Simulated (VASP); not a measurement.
# BeSnSb2 (P3m1) in VASP: a series of runs

BeSnSb2 is run at these levels: r2SCAN, PBE; tasks: single point.

All numbers are computed with VASP 6.6.1; they aren't measurements. Logs are shortened: lines on timing, memory, paths and dates and some standing lists are left out, and cuts for length are marked.

## (1) The cell of the first run

It takes space group P3m1 (No. 156, trigonal). Conventional cell: a = 4.183 Å, b = 4.183 Å, c = 7.008 Å, α = 90.00°, β = 90.00°, γ = 120.00°. Be (site symmetry 3m) has 4 Sb at 2.45 to 2.49 Å within 3.2 Å. Within 3.6 Å of Sn (site symmetry 3m) lie 4 Sb at 2.75 to 2.78 Å. Sb (site symmetry 3m) has 1 Be at 2.49 Å and 3 Sn at 2.78 Å within 3.3 Å. Within 3.2 Å of Sb (site symmetry 3m) lie 3 Be at 2.45 Å and 1 Sn at 2.75 Å.

## (2) Single point, r2SCAN (strain -2.2%)

POSCAR

```
BeSnSb2
1.0
    4.1834376938      0.0000000000      0.0000000000
   -2.0917188469      3.6229633180      0.0000000000
    0.0000000000      0.0000000000      7.0075712601
Be Sn Sb
1 1 2
Direct
    0.3333333333      0.6666666667     -0.0246232327
    0.6666666667      0.3333333333      0.5259511170
    0.3333333333      0.6666666667      0.3308488409
    0.6666666667      0.3333333333      0.9178232748
```

INCAR.step1

```
ALGO = Normal
EDIFF = 1E-4
ENCUT = 520
GGA = PE
ISMEAR = -1
LASPH = T
LCHARG = F
LREAL = F
LWAVE = T
NBANDS = 21
NELM = 100
PREC = Accurate
SIGMA = 0.02
```

INCAR.step2

```
ALGO = Normal
EDIFF = 1E-6
ENCUT = 520
ISIF = 2
ISMEAR = -1
ISTART = 1
LASPH = T
LCHARG = F
LMIXTAU = T
LREAL = F
LWAVE = F
METAGGA = R2SCAN
NBANDS = 21
NELM = 100
PREC = Accurate
SIGMA = 0.02
```

KPOINTS

```
k-points
0
Gamma
  12 12 4
```

Potentials or basis: VASP PAW PBE potentials, release 64 (Be, Sn_d, Sb).

The run is started by

```
$ cat potpaw_PBE.64/Be/POTCAR potpaw_PBE.64/Sn_d/POTCAR potpaw_PBE.64/Sb/POTCAR > POTCAR
$ cp INCAR.step1 INCAR
$ mpirun -np 1 vasp_std > vasp.out
$ cp INCAR.step2 INCAR
$ mpirun -np 1 vasp_std > vasp.out
```

OUTCAR:

```text
EDIFF = 1E-6
   ENCUT = 520
   ISIF = 2
   ISMEAR = -1
   ISTART = 1
   LASPH = T
   LREAL = F
   METAGGA = R2SCAN
   NELM = 100
   PREC = Accurate

 ion  position               nearest neighbor table
   1  0.333  0.667  0.975-   4 2.45   4 2.45   4 2.45   3 2.49
   2  0.667  0.333  0.526-   4 2.75   3 2.78   3 2.78   3 2.78
   3  0.333  0.667  0.331-   1 2.49   2 2.78   2 2.78   2 2.78   4 3.77   4 3.77   4 3.77
   4  0.667  0.333  0.918-   1 2.45   1 2.45   1 2.45   2 2.75   3 3.77   3 3.77   3 3.77

  LATTYP: Found a hexagonal cell.
 ALAT       =     4.1834376938
 C/A-ratio  =     1.6750748482

  Lattice vectors:

 A1 = (   4.1834376938,   0.0000000000,   0.0000000000)
 A2 = (  -2.0917188469,   3.6229633180,   0.0000000000)
 A3 = (   0.0000000000,   0.0000000000,   7.0075712601)

Analysis of symmetry for initial positions (statically):
=====================================================================
 Subroutine PRICEL returns:
 Original cell was already a primitive cell.

 Routine SETGRP: Setting up the symmetry group for a
 hexagonal supercell.

 Subroutine GETGRP returns: Found  6 space group operations
 (whereof  6 operations were pure point group operations)
 out of a pool of 24 trial point group operations.

The static configuration has the point symmetry C_3v.

Analysis of symmetry for dynamics (positions and initial velocities):
=====================================================================
 Subroutine PRICEL returns:
 Original cell was already a primitive cell.

 Routine SETGRP: Setting up the symmetry group for a
 hexagonal supercell.

 Subroutine GETGRP returns: Found  6 space group operations
 (whereof  6 operations were pure point group operations)
 out of a pool of 24 trial point group operations.

The dynamic configuration has the point symmetry C_3v.

 Subroutine INISYM returns: Found  6 space group operations
 (whereof  6 operations are pure point group operations),
 and found     1 'primitive' translations

----------------------------------------------------------------------------------------

                                     Primitive cell

  volume of cell :     106.2098

  direct lattice vectors                    reciprocal lattice vectors
     4.183437694  0.000000000  0.000000000     0.239037861  0.138008574  0.000000000
    -2.091718847  3.622963318  0.000000000     0.000000000  0.276017147  0.000000000
     0.000000000  0.000000000  7.007571260     0.000000000  0.000000000  0.142702794

  length of vectors
     4.183437694  4.183437694  7.007571260     0.276017147  0.276017147  0.142702794

  position of ions in fractional coordinates (direct lattice)
     0.333333333  0.666666667  0.975376767
     0.666666667  0.333333333  0.525951117
     0.333333333  0.666666667  0.330848841
     0.666666667  0.333333333  0.917823275

  ion indices of the primitive-cell ions
   primitive index   ion index
                 1           1
                 2           2
                 3           3
                 4           4

----------------------------------------------------------------------------------------

 KPOINTS: k-points

Automatic generation of k-mesh.
 Grid dimensions read from file:
 generate k-points for:   12   12    4

 Generating k-lattice:

  Cartesian coordinates                     Fractional coordinates (reciprocal lattice)
     0.019919822  0.011500714  0.000000000     0.083333333 -0.000000000  0.000000000
     0.000000000  0.023001429  0.000000000     0.000000000  0.083333333  0.000000000
     0.000000000  0.000000000  0.035675699     0.000000000  0.000000000  0.250000000

  Length of vectors
     0.023001429  0.023001429  0.035675699

  Shift w.r.t. Gamma in fractional coordinates (k-lattice)
     0.000000000  0.000000000  0.000000000

 Subroutine IBZKPT returns following result:
 ===========================================

 Found     69 irreducible k-points:

 Following reciprocal coordinates:
            Coordinates               Weight
  0.000000  0.000000  0.000000      1.000000
  0.083333  0.000000  0.000000      6.000000
  0.166667  0.000000  0.000000      6.000000
  0.250000 -0.000000  0.000000      6.000000
  0.333333  0.000000  0.000000      6.000000
  0.416667 -0.000000  0.000000      6.000000
[... 16 lines left out ...]
  0.166667  0.000000  0.250000      6.000000
  0.000000  0.166667  0.250000      6.000000
 [... further k-points ...]
   k-points           NKPTS =     69   k-points in BZ     NKDIM =     69   number of bands    NBANDS=     21
   number of dos      NEDOS =    301   number of ions     NIONS =      4
   total plane-waves  NPLWV =  55296
   dimension x,y,z NGX =    32 NGY =   32 NGZ =   54
   dimension x,y,z NGXF=    64 NGYF=   64 NGZF=  108
   ions per type =               1   1   2
   NGX,Y,Z   is equivalent  to a cutoff of  12.72, 12.72, 12.81 a.u.
   NGXF,Y,Z  is equivalent  to a cutoff of  25.43, 25.43, 25.62 a.u.
 SYSTEM =  unknown system
   PREC   = accura    normal or accurate (medium, high low for compatibility)
   ISTART =      1    job   : 0-new  1-cont  2-samecut
   ICHARG =      0    charge: 1-file 2-atom 10-const
   ISPIN  =      1    spin polarized calculation?
   LNONCOLLINEAR =      F non collinear calculations
   LSORBIT =      F    spin-orbit coupling
   LASPH  =      T    aspherical Exc in radial PAW
   ENCUT  =  520.0 eV  38.22 Ry    6.18 a.u.   7.78  7.78 13.03*2*pi/ulx,y,z
   NELM   =    100;   NELMIN=  2; NELMDL=  0     # of ELM steps
   EDIFF  = 0.1E-05   stopping-criterion for ELM
   LREAL  =      F    real-space projection
   EDIFFG = 0.1E-04   stopping-criterion for IOM
   NSW    =      0    number of steps for IOM
   IBRION =     -1    ionic relax: 0-MD 1-quasi-New 2-CG
   NFREE  =      0    steps in history (QN), initial steepest desc. (CG)
   ISIF   =      2    stress and relaxation
   ISYM   =      2    0-nonsym 1-usesym 2-fastsym
   POTIM  = 0.5000    time-step for ionic-motion
   TEBEG  =    0.0;   TEEND  =   0.0 temperature during run
   PSTRESS=    0.0 pullay stress
   NELECT =      26.0000    total number of electrons
   NUPDOWN=      -1.0000    fix difference up-down
   EMIN   =  10.00;   EMAX   =-10.00  energy-range for DOS
   EFERMI =   0.00;   METHOD = LEGACY
   ISMEAR =    -1;   SIGMA  =   0.02  broadening in eV -4-tet -1-fermi 0-gaus
   EFERMI_NEDOS =   21; number of points for ismear=-14 and -15
   IALGO  =     38    algorithm
   IMIX   =      4    mixing-type and parameters
     AMIX     =   0.40;   BMIX     =  1.00
     AMIX_MAG =   1.60;   BMIX_MAG =  1.00
  volume/ion in A,a.u.               =      26.55       179.18
  Fermi-wavevector in a.u.,A,eV,Ry     =   1.024105  1.935277 14.269660  1.048790
  Thomas-Fermi vector in A             =   2.157874
   LORBIT       =      0    0 simple, 1 ext, 2 COOP (PROOUT), +10 PAW based schemes
   METAGGA = R2SCAN    functional components
   LHFCALC =     F    Hartree Fock is set to
   AEXX    =    0.0000 exact exchange contribution
   IVDW    =     0    specifies the selected vdW correction
   LEPSILON=     F    determine dielectric tensor
   LRPA    =     F    only Hartree local field effects (RPA)
 non-spin polarized calculation
  energy-cutoff  :      520.00
  volume of cell :      106.21
 maximum number of plane-waves:      2882
   NGX = 15   NGY = 15   NGZ = 27

 number of electron      25.9999995 magnetization

 Free energy of the ion-electron system (eV)
  ---------------------------------------------------
  ext. energy  EPLUGINS =         0.00000000
  ---------------------------------------------------
  free energy    TOTEN  =       -80.22344400 eV

  energy without entropy =      -80.22303272  energy(sigma->0) =      -80.22323836

 E-fermi :   6.4323     XC(G=0):  -9.7378

 val. band max:        6.3281055532   @ k =   0.0833   0.0000   0.0000
 cond. band min:       6.4555088432   @ k =   0.0000   0.0000   0.0000
 fundamental gap:      0.1274032900
 Fermi energy:         6.4322967667

 k-point     1 :       0.0000    0.0000    0.0000
  band No.  band energies     occupation
      1     -16.4870      2.00000
      2     -16.4869      2.00000
      3     -16.4635      2.00000
      4     -16.4259      2.00000
      5     -16.4259      2.00000
      6      -6.4561      2.00000
[... 13 lines left out ...]
     20      11.1022      0.00000
     21      12.2923      0.00000

 k-point     2 :       0.0833    0.0000    0.0000
  band No.  band energies     occupation
      1     -16.4882      2.00000
      2     -16.4858      2.00000
      3     -16.4625      2.00000
      4     -16.4265      2.00000
      5     -16.4258      2.00000
      6      -6.3814      2.00000
[... 13 lines left out ...]
     20      11.3850      0.00000
     21      12.3521      0.00000

 k-point     3 :       0.1667    0.0000    0.0000
  band No.  band energies     occupation
      1     -16.4916      2.00000
      2     -16.4826      2.00000
      3     -16.4598      2.00000
      4     -16.4282      2.00000
      5     -16.4256      2.00000
      6      -6.1602      2.00000
[... 13 lines left out ...]
     20      12.0627      0.00000
     21      12.1071      0.00000

 k-point     4 :       0.2500   -0.0000    0.0000
  band No.  band energies     occupation
      1     -16.4961      2.00000
      2     -16.4784      2.00000
      3     -16.4563      2.00000
      4     -16.4304      2.00000
      5     -16.4252      2.00000
      6      -5.8034      2.00000
[... 13 lines left out ...]
     20      12.4657      0.00000
     21      13.0295      0.00000

 k-point     5 :       0.3333    0.0000    0.0000
  band No.  band energies     occupation
      1     -16.5007      2.00000
      2     -16.4746      2.00000
      3     -16.4531      2.00000
      4     -16.4322      2.00000
      5     -16.4244      2.00000
      6      -5.3381      2.00000
[... 13 lines left out ...]
     20      13.2693      0.00000
     21      13.6140      0.00000
[... 382 lines left out ...]
     20      11.0468      0.00000
     21      12.7774      0.00000

 k-point    22 :       0.0000    0.0833    0.2500
  band No.  band energies     occupation
      1     -16.4882      2.00000
      2     -16.4858      2.00000
      3     -16.4625      2.00000
      4     -16.4265      2.00000
      5     -16.4258      2.00000
      6      -6.2745      2.00000
[... 13 lines left out ...]
     20      11.1166      0.00000
     21      12.7502      0.00000

 k-point    23 :       0.1667    0.0000    0.2500
  band No.  band energies     occupation
      1     -16.4916      2.00000
      2     -16.4826      2.00000
      3     -16.4598      2.00000
      4     -16.4282      2.00000
      5     -16.4256      2.00000
      6      -6.0518      2.00000
[... 13 lines left out ...]
     20      11.7548      0.00000
     21      12.6362      0.00000

 k-point    24 :       0.0000    0.1667    0.2500
  band No.  band energies     occupation
      1     -16.4916      2.00000
      2     -16.4826      2.00000
      3     -16.4598      2.00000
      4     -16.4282      2.00000
      5     -16.4256      2.00000
      6      -6.0517      2.00000
[... 13 lines left out ...]
     20      11.8843      0.00000
     21      12.5708      0.00000

 [... further k-points ...]
[... 5 lines left out ...]
  --------------------------------------------------------------------------------------
  -------------------------------------------------------------------------------------
  Total        2.4394485      2.4394485      2.7722950      0.0000000      0.0000000      0.0000000
  in kB       36.7991235     36.7991235     41.8201184      0.0000000      0.0000000      0.0000000
  external PRESSURE =      38.4727885 kB  Pullay stress =       0.0000000 kB

 VOLUME and BASIS-vectors are now :
 -----------------------------------------------------------------------------
  energy-cutoff  :      520.00
  volume of cell :      106.21
      direct lattice vectors                 reciprocal lattice vectors
     4.183437694  0.000000000  0.000000000     0.239037861  0.138008574  0.000000000
    -2.091718847  3.622963318  0.000000000     0.000000000  0.276017147  0.000000000
     0.000000000  0.000000000  7.007571260     0.000000000  0.000000000  0.142702794

 POSITION                                       TOTAL-FORCE (eV/Angst)
 -----------------------------------------------------------------------------------
     -0.00000      2.41531      6.83502        -0.000000     -0.000000     -0.005344
      2.09172      1.20765      3.68564         0.000000      0.000000      0.019347
     -0.00000      2.41531      2.31845        -0.000000     -0.000000     -0.031269
      2.09172      1.20765      6.43171        -0.000000     -0.000000      0.017266
 -----------------------------------------------------------------------------------
    total drift:                               -0.000002      0.000001     -0.000832

  FREE ENERGIE OF THE ION-ELECTRON SYSTEM (eV)
  ---------------------------------------------------
  free  energy   TOTEN  =       -80.2234440044 eV

  energy  without entropy=      -80.2230327184  energy(sigma->0) =      -80.22323836
```

Wall time 2.9 min (1 thread of Intel Xeon 6975P-C (Granite Rapids), shared host); peak memory 0.35 GiB.

What came out:

```
Free energy   : -80.2234 eV
Pressure      : 3.8 GPa
Largest force : 0.031 eV/Å
```

Forces on the atoms (eV/Å):
```
Be   0.000  0.000 -0.005
Sn   0.000  0.000  0.019
Sb   0.000  0.000 -0.031
Sb   0.000  0.000  0.017
```

Levels at points of the mesh, in eV from the Fermi level:
| k point | band 10 | band 11 | band 12 | band 13 | band 14 | band 15 | band 16 | band 17 |
| --- | --- | --- | --- | --- | --- | --- | --- | --- |
| (0.00, 0.00, 0.00) | -1.69 | -0.71 | 0.02 | 0.02 | 0.10 | 2.06 | 2.06 | 2.35 |
| (0.50, 0.00, 0.00) | -4.85 | -3.28 | -3.13 | -1.39 | 0.57 | 2.54 | 2.99 | 3.01 |
| (0.00, 0.00, 0.50) | -1.29 | -1.29 | -0.71 | -0.71 | 1.32 | 2.38 | 2.61 | 2.61 |
| (0.50, 0.00, 0.50) | -2.89 | -2.88 | -2.62 | -2.14 | 0.14 | 0.83 | 2.28 | 2.48 |

Caveat: the cell differs from its parent crystal (strain -2.2%); the PAW data sets were made with another functional, which shifts forces and pressure a little; spin-orbit coupling is left out, which moves the levels of the heavy elements.

## (3) Single point, PBE (strain -2.2%)

INCAR

```
PREC = Accurate
ENCUT = 520
EDIFF = 1E-6
ISMEAR = -1
SIGMA = 0.02
LREAL = F
LASPH = T
NELM = 100
ALGO = Normal
ISIF = 2
LWAVE = F
LCHARG = F
GGA = PE
NBANDS = 21
```

KPOINTS

```
regular mesh
0
Gamma
  12 12 4
```

POSCAR is that of step 2.

Potentials or basis: VASP PAW PBE potentials, release 64 (Be, Sn_d, Sb).

The run is started by

```
$ cat potpaw_PBE.64/Be/POTCAR potpaw_PBE.64/Sn_d/POTCAR potpaw_PBE.64/Sb/POTCAR > POTCAR
$ mpirun -np 1 vasp_std > vasp.out
```

It took 53 s on 1 thread of Intel Xeon 6975P-C (Granite Rapids), shared host; peak memory 0.33 GiB.

Results (log left out):

```
Free energy            : -15.4032 eV
Pressure               : 4.7 GPa
Largest force          : 0.327 eV/Å
Band gap on the k mesh : zero (band 13 reaches 6.55 eV, above the bottom of band 14 at 6.39 eV)
```

Forces on the atoms (eV/Å):
```
Be   0.000  0.000 -0.007
Sn   0.000  0.000  0.086
Sb   0.000  0.000 -0.327
Sb   0.000  0.000  0.248
```

Stress tensor (GPa, compression positive):
```
4.48 0.00 0.00
0.00 4.48 0.00
0.00 0.00 5.28
```

Levels at points of the mesh, in eV from the Fermi level:
```
           k point  band 9  band 10  band 11  band 12  band 13  band 14  band 15  band 16  band 17  band 18
(0.00, 0.00, 0.00)   -1.45    -1.45    -0.62    -0.02     0.16     0.16     2.05     2.05     2.21     3.06
(0.50, 0.00, 0.00)   -4.71    -4.53    -2.97    -2.89    -1.19     0.51     2.38     2.88     2.94     3.85
(0.00, 0.00, 0.50)   -3.94    -1.06    -1.06    -0.55    -0.55     1.17     2.17     2.60     2.60     3.86
(0.50, 0.00, 0.50)   -5.31    -2.65    -2.58    -2.38    -1.92     0.12     0.77     2.15     2.30     4.28
```

Caveat: the cell differs from its parent crystal (strain -2.2%); spin-orbit coupling is left out, which moves the levels of the heavy elements.
